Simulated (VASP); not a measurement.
# Si (Fd-3m) in VASP: notebook

Si is run at these levels: PBEsol; tasks: single point, relaxation of cell and atoms.

Program: VASP 6.6.1. These are calculated values, not measurements. Logs are shortened: lines on timing, memory, paths and dates and some standing lists are left out, and cuts for length are marked.

### Step 1. The cell of the first run

It takes space group Fd-3m (No. 227, cubic). The conventional cell has a = 5.433 Å, b = 5.433 Å, c = 5.433 Å, α = 90.00°, β = 90.00°, γ = 90.00°. Si (site symmetry -43m) has 4 Si at 2.35 Å within 3.1 Å.

### Step 2. Single point, PBEsol

INCAR reads:

```
  ALGO = Normal
  EDIFF = 1E-6
  ENCUT = 500
  GGA = PS
  GGA_COMPAT = F
  ISIF = 2
  ISMEAR = 0
  LASPH = T
  LCHARG = F
  LREAL = F
  LWAVE = F
  NBANDS = 11
  NELM = 120
  PREC = Accurate
  SIGMA = 0.02
```

KPOINTS reads:

```
k-points
0
Gamma
  10 10 10
```

POSCAR reads:

```
Si
1.0
    0.0000000000      2.7167281742      2.7167281742
    2.7167281742      0.0000000000      2.7167281742
    2.7167281742      2.7167281742      0.0000000000
Si
2
Direct
    0.0000000000      0.0000000000      0.0000000000
    0.2500000000      0.2500000000      0.2500000000
```

Potentials or basis: VASP PAW PBE potentials, release 64 (Si).

On the command line:

```sh
$ cat potpaw_PBE.64/Si/POTCAR > POTCAR
$ mpirun -np 1 vasp_std > vasp.out
```

OUTCAR:

```text
EDIFF = 1E-6
   ENCUT = 500
   GGA = PS
   ISIF = 2
   ISMEAR = 0
   LASPH = T
   LREAL = F
   NELM = 120
   PREC = Accurate

 ion  position               nearest neighbor table
   1  0.000  0.000  0.000-   2 2.35   2 2.35   2 2.35   2 2.35
   2  0.250  0.250  0.250-   1 2.35   1 2.35   1 2.35   1 2.35

  LATTYP: Found a face centered cubic cell.
 ALAT       =     5.4334563484

  Lattice vectors:

 A1 = (   0.0000000000,   2.7167281742,   2.7167281742)
 A2 = (   2.7167281742,   0.0000000000,   2.7167281742)
 A3 = (   2.7167281742,   2.7167281742,   0.0000000000)

Analysis of symmetry for initial positions (statically):
=====================================================================
 Subroutine PRICEL returns:
 Original cell was already a primitive cell.

 Routine SETGRP: Setting up the symmetry group for a
 face centered cubic supercell.

 Subroutine GETGRP returns: Found 48 space group operations
 (whereof 24 operations were pure point group operations)
 out of a pool of 48 trial point group operations.

The static configuration has the point symmetry T_d .
 The point group associated with its full space group is O_h .

Analysis of symmetry for dynamics (positions and initial velocities):
=====================================================================
 Subroutine PRICEL returns:
 Original cell was already a primitive cell.

 Routine SETGRP: Setting up the symmetry group for a
 face centered cubic supercell.

 Subroutine GETGRP returns: Found 48 space group operations
 (whereof 24 operations were pure point group operations)
 out of a pool of 48 trial point group operations.

The dynamic configuration has the point symmetry T_d .
 The point group associated with its full space group is O_h .

 Subroutine INISYM returns: Found 48 space group operations
 (whereof 24 operations are pure point group operations),
 and found     1 'primitive' translations

----------------------------------------------------------------------------------------

                                     Primitive cell

  volume of cell :      40.1022

  direct lattice vectors                    reciprocal lattice vectors
     0.000000000  2.716728174  2.716728174    -0.184044913  0.184044913  0.184044913
     2.716728174  0.000000000  2.716728174     0.184044913 -0.184044913  0.184044913
     2.716728174  2.716728174  0.000000000     0.184044913  0.184044913 -0.184044913

  length of vectors
     3.842033829  3.842033829  3.842033829     0.318775140  0.318775140  0.318775140

  position of ions in fractional coordinates (direct lattice)
     0.000000000  0.000000000  0.000000000
     0.250000000  0.250000000  0.250000000

  ion indices of the primitive-cell ions
   primitive index   ion index
                 1           1
                 2           2

----------------------------------------------------------------------------------------

 KPOINTS: k-points

Automatic generation of k-mesh.
 Grid dimensions read from file:
 generate k-points for:   10   10   10

 Generating k-lattice:

  Cartesian coordinates                     Fractional coordinates (reciprocal lattice)
    -0.018404491  0.018404491  0.018404491     0.100000000  0.000000000  0.000000000
     0.018404491 -0.018404491  0.018404491     0.000000000  0.100000000  0.000000000
     0.018404491  0.018404491 -0.018404491     0.000000000  0.000000000  0.100000000

  Length of vectors
     0.031877514  0.031877514  0.031877514

  Shift w.r.t. Gamma in fractional coordinates (k-lattice)
     0.000000000  0.000000000  0.000000000

 Subroutine IBZKPT returns following result:
 ===========================================

 Found     47 irreducible k-points:

 Following reciprocal coordinates:
            Coordinates               Weight
  0.000000  0.000000  0.000000      1.000000
  0.100000  0.000000  0.000000      8.000000
  0.200000  0.000000  0.000000      8.000000
  0.300000  0.000000  0.000000      8.000000
  0.400000  0.000000  0.000000      8.000000
  0.500000  0.000000  0.000000      4.000000
[... 16 lines left out ...]
  0.300000  0.300000  0.000000      6.000000
  0.400000  0.300000  0.000000     24.000000
 [... further k-points ...]
   k-points           NKPTS =     47   k-points in BZ     NKDIM =     47   number of bands    NBANDS=     11
   number of dos      NEDOS =    301   number of ions     NIONS =      2
   total plane-waves  NPLWV =  21952
   dimension x,y,z NGX =    28 NGY =   28 NGZ =   28
   dimension x,y,z NGXF=    56 NGYF=   56 NGZF=   56
   ions per type =               2
   NGX,Y,Z   is equivalent  to a cutoff of  12.12, 12.12, 12.12 a.u.
   NGXF,Y,Z  is equivalent  to a cutoff of  24.23, 24.23, 24.23 a.u.
 SYSTEM =  unknown system
   PREC   = accura    normal or accurate (medium, high low for compatibility)
   ISTART =      0    job   : 0-new  1-cont  2-samecut
   ICHARG =      2    charge: 1-file 2-atom 10-const
   ISPIN  =      1    spin polarized calculation?
   LNONCOLLINEAR =      F non collinear calculations
   LSORBIT =      F    spin-orbit coupling
   LASPH  =      T    aspherical Exc in radial PAW
   ENCUT  =  500.0 eV  36.75 Ry    6.06 a.u.   7.00  7.00  7.00*2*pi/ulx,y,z
   NELM   =    120;   NELMIN=  2; NELMDL= -5     # of ELM steps
   EDIFF  = 0.1E-05   stopping-criterion for ELM
   LREAL  =      F    real-space projection
   EDIFFG = 0.1E-04   stopping-criterion for IOM
   NSW    =      0    number of steps for IOM
   IBRION =     -1    ionic relax: 0-MD 1-quasi-New 2-CG
   NFREE  =      0    steps in history (QN), initial steepest desc. (CG)
   ISIF   =      2    stress and relaxation
   ISYM   =      2    0-nonsym 1-usesym 2-fastsym
   POTIM  = 0.5000    time-step for ionic-motion
   TEBEG  =    0.0;   TEEND  =   0.0 temperature during run
   PSTRESS=    0.0 pullay stress
   NELECT =       8.0000    total number of electrons
   NUPDOWN=      -1.0000    fix difference up-down
   EMIN   =  10.00;   EMAX   =-10.00  energy-range for DOS
   EFERMI =   0.00;   METHOD = LEGACY
   ISMEAR =     0;   SIGMA  =   0.02  broadening in eV -4-tet -1-fermi 0-gaus
   EFERMI_NEDOS =   21; number of points for ismear=-14 and -15
   IALGO  =     38    algorithm
   IMIX   =      4    mixing-type and parameters
     AMIX     =   0.40;   BMIX     =  1.00
     AMIX_MAG =   1.60;   BMIX_MAG =  1.00
  volume/ion in A,a.u.               =      20.05       135.31
  Fermi-wavevector in a.u.,A,eV,Ry     =   0.956567  1.807649 12.449604  0.915020
  Thomas-Fermi vector in A             =   2.085507
   LORBIT       =      0    0 simple, 1 ext, 2 COOP (PROOUT), +10 PAW based schemes
   GGA     = PS    functional components
   LHFCALC =     F    Hartree Fock is set to
   AEXX    =    0.0000 exact exchange contribution
   IVDW    =     0    specifies the selected vdW correction
   LEPSILON=     F    determine dielectric tensor
   LRPA    =     F    only Hartree local field effects (RPA)
 non-spin polarized calculation
 Gauss-broadening in eV      SIGMA  =   0.02
  energy-cutoff  :      500.00
  volume of cell :       40.10
 maximum number of plane-waves:      1034
   NGX = 13   NGY = 13   NGZ = 13

 number of electron       8.0000001 magnetization

 Free energy of the ion-electron system (eV)
  ---------------------------------------------------
  ext. energy  EPLUGINS =         0.00000000
  ---------------------------------------------------
  free energy    TOTEN  =       -11.49263374 eV

  energy without entropy =      -11.49263374  energy(sigma->0) =      -11.49263374

 E-fermi :   5.9417     XC(G=0):  -9.5478

 val. band max:        5.7746789586   @ k =   0.0000   0.0000   0.0000
 cond. band min:       6.2438219982   @ k =   0.4000   0.4000   0.0000
 fundamental gap:      0.4691430395
 Fermi energy:         5.9416895835

 k-point     1 :       0.0000    0.0000    0.0000
  band No.  band energies     occupation
      1      -6.2052      2.00000
      2       5.7747      2.00000
      3       5.7747      2.00000
      4       5.7747      2.00000
      5       8.2914      0.00000
      6       8.2914      0.00000
      7       8.2914      0.00000
      8       9.0815      0.00000
      9      13.4622      0.00000
     10      13.4622      0.00000
     11      13.4788      0.00000

 k-point     2 :       0.1000    0.0000    0.0000
  band No.  band energies     occupation
      1      -6.0740      2.00000
      2       4.6181      2.00000
      3       5.5738      2.00000
      4       5.5738      2.00000
      5       8.2919      0.00000
      6       8.5860      0.00000
      7       8.5860      0.00000
      8      10.0095      0.00000
      9      13.0885      0.00000
     10      13.0885      0.00000
     11      14.0306      0.00000

 k-point     3 :       0.2000    0.0000    0.0000
  band No.  band energies     occupation
      1      -5.6864      2.00000
      2       2.7468      2.00000
      3       5.1908      2.00000
      4       5.1908      2.00000
      5       7.9257      0.00000
      6       9.0934      0.00000
      7       9.0934      0.00000
      8      11.7583      0.00000
      9      12.7602      0.00000
     10      12.7602      0.00000
     11      14.7052      0.00000

 k-point     4 :       0.3000    0.0000    0.0000
  band No.  band energies     occupation
      1      -5.0686      2.00000
      2       0.9542      2.00000
      3       4.8556      2.00000
      4       4.8556      2.00000
      5       7.5587      0.00000
      6       9.2539      0.00000
      7       9.2539      0.00000
      8      13.2912      0.00000
      9      13.3066      0.00000
     10      13.3066      0.00000
     11      14.4951      0.00000

 k-point     5 :       0.4000    0.0000    0.0000
  band No.  band energies     occupation
      1      -4.3165      2.00000
      2      -0.5289      2.00000
      3       4.6438      2.00000
      4       4.6438      2.00000
      5       7.3174      0.00000
      6       9.1272      0.00000
      7       9.1272      0.00000
      8      13.4084      0.00000
      9      14.7034      0.00000
     10      14.7034      0.00000
     11      15.7418      0.00000
[... 211 lines left out ...]
 k-point    21 :      -0.3000    0.2000    0.0000
  band No.  band energies     occupation
      1      -4.1304      2.00000
      2       0.0435      2.00000
      3       2.2815      2.00000
      4       4.4515      2.00000
      5       8.1482      0.00000
      6      10.2523      0.00000
      7      10.3098      0.00000
      8      12.4023      0.00000
      9      12.5247      0.00000
     10      15.2346      0.00000
     11      17.5413      0.00000

 k-point    22 :      -0.2000    0.2000    0.0000
  band No.  band energies     occupation
      1      -4.8521      2.00000
      2       1.2886      2.00000
      3       2.7343      2.00000
      4       4.9263      2.00000
      5       8.6017      0.00000
      6       9.7205      0.00000
      7      10.0141      0.00000
      8      11.4232      0.00000
      9      11.8129      0.00000
     10      16.3399      0.00000
     11      16.5096      0.00000

 k-point    23 :       0.3000    0.3000    0.0000
  band No.  band energies     occupation
      1      -4.6519      2.00000
      2       1.3569      2.00000
      3       3.5284      2.00000
      4       3.5284      2.00000
      5       6.5348      0.00000
      6       8.0737      0.00000
      7      12.3860      0.00000
      8      12.3860      0.00000
      9      14.8364      0.00000
     10      15.2002      0.00000
     11      18.0422      0.00000

 k-point    24 :       0.4000    0.3000    0.0000
  band No.  band energies     occupation
      1      -4.0370      2.00000
      2       0.3500      2.00000
      3       2.8884      2.00000
      4       3.3233      2.00000
      5       6.7224      0.00000
      6       7.9097      0.00000
      7      12.6792      0.00000
      8      12.7987      0.00000
      9      16.2104      0.00000
     10      16.4780      0.00000
     11      17.8088      0.00000

 [... further k-points ...]

------------------------ aborting loop because EDIFF is reached ----------------------------------------

  FORCE on cell =-STRESS in cart. coord.  units (eV):
  Direction    XX          YY          ZZ          XY          YZ          ZX
  --------------------------------------------------------------------------------------
  -------------------------------------------------------------------------------------
  Total        0.0298543      0.0298543      0.0298543     -0.0000000     -0.0000000      0.0000000
  in kB        1.1927470      1.1927470      1.1927470     -0.0000000     -0.0000000      0.0000000
  external PRESSURE =       1.1927470 kB  Pullay stress =       0.0000000 kB

 VOLUME and BASIS-vectors are now :
 -----------------------------------------------------------------------------
  energy-cutoff  :      500.00
  volume of cell :       40.10
      direct lattice vectors                 reciprocal lattice vectors
     0.000000000  2.716728174  2.716728174    -0.184044913  0.184044913  0.184044913
     2.716728174  0.000000000  2.716728174     0.184044913 -0.184044913  0.184044913
     2.716728174  2.716728174  0.000000000     0.184044913  0.184044913 -0.184044913

 POSITION                                       TOTAL-FORCE (eV/Angst)
 -----------------------------------------------------------------------------------
      0.00000      0.00000      0.00000        -0.000000     -0.000000     -0.000000
      1.35836      1.35836      1.35836         0.000000      0.000000      0.000000
 -----------------------------------------------------------------------------------
    total drift:                                0.000000      0.000000     -0.000000

  FREE ENERGIE OF THE ION-ELECTRON SYSTEM (eV)
  ---------------------------------------------------
  free  energy   TOTEN  =       -11.4926337427 eV

  energy  without entropy=      -11.4926337427  energy(sigma->0) =      -11.49263374
```

Run time: 15 s. Hardware: 1 thread of AMD EPYC 7R43 (Zen 3), shared host; peak memory 0.12 GiB.

Results:

```
Free energy            : -11.4926 eV
Pressure               : 0.1 GPa
Band gap on the k mesh : 0.47 eV (least direct gap 2.52 eV)
```

Levels at points of the mesh, in eV from the valence-band top:
```csv
k point,band 2,band 3,band 4,band 5,band 6,band 7
"(0.00, 0.00, 0.00)",0.00,0.00,0.00,2.52,2.52,2.52
"(0.50, 0.00, 0.00)",-7.01,-1.20,-1.20,1.46,3.27,3.27
"(0.50, 0.50, 0.00)",-7.82,-2.87,-2.87,0.59,0.59,10.05
```

Caveat: the PAW data sets were made with another functional, which shifts forces and pressure a little. A k mesh can miss the band edges.

### Step 3. Single point, PBEsol

INCAR reads:

```
SYSTEM = Si
PREC = Accurate
ENCUT = 500
EDIFF = 1E-6
ISMEAR = 0
SIGMA = 0.02
LREAL = .False.
LASPH = .True.
NELM = 120
ALGO = Normal
ISIF = 2
LWAVE = .False.
LCHARG = .False.
GGA = PS
NBANDS = 11
GGA_COMPAT = .False.
```

KPOINTS reads:

```
Automatic mesh
0
Gamma
  12 12 12
  0 0 0
```

POSCAR is that of step 2.

Potentials or basis: VASP PAW PBE potentials, release 64 (Si).

On the command line:

```sh
$ cat potpaw_PBE.64/Si/POTCAR > POTCAR
$ mpirun -np 1 vasp_std > vasp.out
```

Wall time 21 s (1 thread of AMD EPYC 7R43 (Zen 3), shared host); peak memory 0.12 GiB.

It converged, with:

- Free energy: -11.4933 eV
- Pressure: 0.1 GPa
- Band gap on the k mesh: 0.46 eV (least direct gap 2.52 eV)

Levels at points of the mesh, in eV from the valence-band top:
```
           k point  band 1  band 2  band 3  band 4  band 5  band 6  band 7  band 8
(0.00, 0.00, 0.00)  -11.98    0.00    0.00    0.00    2.52    2.52    2.52    3.31
(0.50, 0.00, 0.00)   -9.63   -7.01   -1.20   -1.20    1.46    3.27    3.27    7.51
(0.50, 0.50, 0.00)   -7.82   -7.82   -2.87   -2.87    0.59    0.59   10.05   10.05
```

Caveat: the PAW data sets were made with another functional, which shifts forces and pressure a little. A k mesh can miss the band edges.

### Step 4. Single point, PBEsol

INCAR reads:

```
PREC = Accurate
ENCUT = 500
EDIFF = 1E-6
ISMEAR = 0
SIGMA = 0.02
LREAL = F
LASPH = T
NELM = 120
ALGO = Normal
ISIF = 2
LWAVE = F
LCHARG = F
GGA = PS
NBANDS = 11
GGA_COMPAT = F
```

KPOINTS reads:

```
Automatic mesh
0
Gamma
  12 12 12
```

POSCAR is that of step 3.

On the command line:

```sh
$ cat potpaw_PBE.64/Si/POTCAR > POTCAR
$ mpirun -np 1 vasp_std > vasp.out
```

Run time: 22 s. Hardware: 1 thread of AMD EPYC 7R43 (Zen 3), shared host; peak memory 0.13 GiB.

It converged, with:

```yaml
Free_energy: -11.4933 eV
Pressure: 0.1 GPa
Band_gap_on_the_k_mesh: 0.46 eV (least direct gap 2.52 eV)
```

Levels at points of the mesh, in eV from the valence-band top:
| k point | band 1 | band 2 | band 3 | band 4 | band 5 | band 6 | band 7 | band 8 | band 9 |
| --- | --- | --- | --- | --- | --- | --- | --- | --- | --- |
| (0.00, 0.00, 0.00) | -11.98 | 0.00 | 0.00 | 0.00 | 2.52 | 2.52 | 2.52 | 3.31 | 7.69 |
| (0.50, 0.00, 0.00) | -9.63 | -7.01 | -1.20 | -1.20 | 1.46 | 3.27 | 3.27 | 7.51 | 10.51 |
| (0.50, 0.50, 0.00) | -7.82 | -7.82 | -2.87 | -2.87 | 0.59 | 0.59 | 10.05 | 10.05 | 10.93 |

Caveat: the PAW data sets were made with another functional, which shifts forces and pressure a little.

(Continued in part 2 of 2.)
